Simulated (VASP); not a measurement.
Set up this calculation in VASP 6.6.1, as the native input.

```yaml
Task: single point
Functional: r2SCAN
Potentials_or_basis: VASP PAW PBE potentials, release 64 (Zn, Si, P)
Cutoff: 550 eV
k_mesh: 8 × 8 × 8
Occupations: gaussian, width 0.02 eV
Spin: no spin polarisation
Dipole_correction: no
Further_INCAR_settings: ALGO = Normal; EDIFF = 1e-06; NBANDS = 36
```

Crystal: ZnSiP2.

```xyz
8
Lattice="-2.6886 2.6886 5.2338 2.6886 -2.6886 5.2338 2.6886 2.6886 -5.2338" Properties=species:S:1:pos:R:3 pbc="T T T"
Zn    0.0000    0.0000    0.0000
Zn    0.0000    2.6886    2.6169
Si    0.0000    0.0000    5.2338
Si    2.6886    0.0000    2.6169
P     1.4348    1.3443    1.3085
P     1.2538    1.3443    6.5423
P     1.3443    3.9424   -1.3085
P     1.3443   -1.2538    3.9254
```

One way to write it, as run:

POSCAR

```
ZnSiP2
1.0
   -2.6886150929      2.6886150929      5.2338202184
    2.6886150929     -2.6886150929      5.2338202184
    2.6886150929      2.6886150929     -5.2338202184
Zn Si P
2 2 4
Direct
    0.0000000000      0.0000000000      0.0000000000
    0.7500000000      0.2500000000      0.5000000000
    0.5000000000      0.5000000000      0.0000000000
    0.2500000000      0.7500000000      0.5000000000
    0.3750000000      0.3918353839      0.5168353839
    0.8750000000      0.8581646161      0.4831646161
    0.6081646161      0.1250000000      0.9831646161
    0.1418353839      0.6250000000      0.0168353839
```

INCAR.step1

```
PREC = Accurate
ENCUT = 550
ISMEAR = 0
SIGMA = 0.02
LREAL = False
LASPH = True
NELM = 120
NBANDS = 36
GGA = PE
ALGO = Normal
EDIFF = 1E-5
LWAVE = True
LCHARG = False
GGA_COMPAT = False
```

INCAR.step2

```
PREC = Accurate
ENCUT = 550
EDIFF = 1E-6
ISMEAR = 0
SIGMA = 0.02
LREAL = False
LASPH = True
NELM = 120
ALGO = Normal
ISIF = 2
LWAVE = False
LCHARG = True
METAGGA = R2SCAN
LMIXTAU = True
LELF = True
LVHAR = True
NBANDS = 36
ISTART = 1
GGA_COMPAT = False
```

KPOINTS

```
regular mesh
0
Gamma
  8 8 8
```

Potentials or basis: VASP PAW PBE potentials, release 64 (Zn, Si, P).

Launch:

```sh
$ cat potpaw_PBE.64/Zn/POTCAR potpaw_PBE.64/Si/POTCAR potpaw_PBE.64/P/POTCAR > POTCAR
$ cp INCAR.step1 INCAR
$ mpirun -np 1 vasp_std > vasp.out
$ cp INCAR.step2 INCAR
$ mpirun -np 1 vasp_std > vasp.out
```

It gave:

* Pressure: -0.2 GPa
* Largest force: 0.039 eV/Å
* Band gap on the k mesh: 1.57 eV

Caveat: the PAW data sets were made with another functional, which shifts forces and pressure a little.

Run time: 49 min on 1 thread of Oxide Virtual Turin-like Processor, on a shared host, peak memory 0.54 GiB.
